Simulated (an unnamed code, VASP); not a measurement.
## PbS: VASP beside the unnamed code

```
CELL_PARAMETERS angstrom
10.95933 0.00000 0.00000
0.00000 2.91424 2.91600
0.00000 -2.91424 2.91600
ATOMIC_POSITIONS crystal
Pb 0.62458 0.25664 0.75664
Pb 0.37542 0.75664 0.25664
S 0.61368 0.76436 0.26436
S 0.38632 0.26436 0.76436
```

Change from the starting cell: strain -0.030 along x and y, -0.030 along z, atoms carried along.

Alike in both runs: task single point; functional PBE; dispersion D3(BJ); k mesh 4 × 6 × 6; occupations gaussian, width 0.05 eV; no spin polarisation.

|  | VASP | unnamed code |
| --- | --- | --- |
| version | VASP 6.6.1 | unnamed code |
| potentials or method | VASP PAW PBE potentials, release 64 (Pb_d, S) | scalar-relativistic, plane waves, PAW |
| plane-wave cutoff (eV) | 520 | 420 |
| valence electrons in the cell | 40 | 40 |

```tsv
	VASP	unnamed code	unnamed code less VASP
gap on the k mesh at the Fermi level (eV)	1.94	1.94	0.000
least direct gap on the mesh (eV)	2.13	2.13	-0.001
rms of the force components (eV/Å)	0.304	0.307	+0.0029
```

Atom by atom the forces differ by 0.004 eV/Å (rms over components). The unnamed code's warnings: xc potential rough in thin density.

Neither program's run includes spin-orbit coupling.

Run times:

|  | VASP | unnamed code |
| --- | --- | --- |
| wall time | not given | 8.5 s |
| run on | 1 core | 1 thread |
| processor | Intel Xeon 8259CL | not recorded |
| launch command | `mpirun -np 1 vasp_std > vasp.out` | `dft run input.yaml --threads 1 --pin off --max-ram 1228MiB --backend cpu --events-out ev --progress --plain --runs-dir out` |

Each run was timed once on a host shared with other jobs, which can slow it. A time includes anything else that the run computed. The unnamed code was a development build. These times show the scale of the cost.
